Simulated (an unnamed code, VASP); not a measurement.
**Cu2O: VASP beside the unnamed code**

Contents of POSCAR:

```
Cu2O
1.0
    4.3435506235      0.0000000000      0.0000000000
    0.0000000000      4.3435506235      0.0000000000
    0.0000000000      0.0000000000      4.3435506235
Cu O
4 2
Direct
    0.7500000000      0.2500000000      0.7500000000
    0.7500000000      0.7500000000      0.2500000000
    0.2500000000      0.7500000000      0.7500000000
    0.2500000000      0.2500000000      0.2500000000
    0.5000000000      0.5000000000      0.5000000000
    0.0000000000      0.0000000000      0.0000000000
```

Contents of INCAR.step1:

```
PREC = Accurate
ENCUT = 900
ISMEAR = -1
SIGMA = 0.05
LREAL = F
LASPH = T
NELM = 120
NBANDS = 53
GGA = PE
ALGO = Normal
EDIFF = 1E-5
LWAVE = T
LCHARG = F
GGA_COMPAT = F
```

File INCAR.step2:

```
PREC = Accurate
ENCUT = 900
EDIFF = 1E-6
ISMEAR = -1
SIGMA = 0.05
LREAL = F
LASPH = T
NELM = 120
ALGO = Normal
ISIF = 2
LWAVE = F
LCHARG = F
METAGGA = R2SCAN
LMIXTAU = T
IVDW = 13
VDW_S6 = 1.0
VDW_S8 = 0.6018749
VDW_A1 = 0.51559235
VDW_A2 = 5.77342911
NBANDS = 53
ISTART = 1
GGA_COMPAT = F
```

Contents of KPOINTS:

```
regular mesh
0
Gamma
  6 6 6
```

File input.yaml:

```yaml
crystal:
  lattice:
    - [4.3435506235, 0.0, 0.0]
    - [0.0, 4.3435506235, 0.0]
    - [0.0, 0.0, 4.3435506235]
  atoms:
    - { symbol: Cu, position: [0.75, 0.25, 0.75] }
    - { symbol: Cu, position: [0.75, 0.75, 0.25] }
    - { symbol: Cu, position: [0.25, 0.75, 0.75] }
    - { symbol: Cu, position: [0.25, 0.25, 0.25] }
    - { symbol: O, position: [0.5, 0.5, 0.5] }
    - { symbol: O, position: [0.0, 0.0, 0.0] }
hamiltonian:
  xc: r2scan
  pseudopotentials: { kind: paw }
  dispersion: d4
kpoints:
  mp_grid: { grid: [6, 6, 6] }
scf:
  occupations: { method: fermi_dirac, width: 0.05 }
output:
  forces: true
  stress: true
  eigenvalues: true
```

Alike in both runs: task single point; functional r2SCAN; dispersion D4; k mesh 6 × 6 × 6; occupations fermi-dirac, width 0.05 eV; no spin polarisation.

|  | VASP | unnamed code |
| --- | --- | --- |
| version | VASP 6.6.1 | unnamed code |
| potentials or method | VASP PAW PBE potentials, release 64 (Cu_sv_GW, O) | unnamed-code PAW |
| plane-wave cutoff (eV) | 900 | 500 |
| valence electrons in the cell | 88 | 88 |

```tsv
	VASP	unnamed code	unnamed code less VASP
gap on the k mesh at the Fermi level (eV)	0.65	0.65	-0.004
least direct gap on the mesh (eV)	0.65	0.65	-0.004
pressure (GPa)	-8.6	-8.6	-0.05
```

VASP's potentials were made for PBE, not for r2SCAN.

Run times:

|  | VASP | unnamed code |
| --- | --- | --- |
| wall time | not given | 6.2 s |
| run on | 1 core | 2 threads |
| processor | Intel Xeon Platinum 8375C (Ice Lake) | Arm Neoverse V1 |
| launch command | `mpirun -np 1 vasp_std > vasp.out` | `dft run input.yaml --threads 2 --pin off --max-ram 5120MiB --backend cpu --events-out ev --progress --plain --runs-dir out` |

Each time is that of a single run on a host shared with other jobs, which can slow it. A run may also have computed things that aren't shown. The unnamed code was a development build.
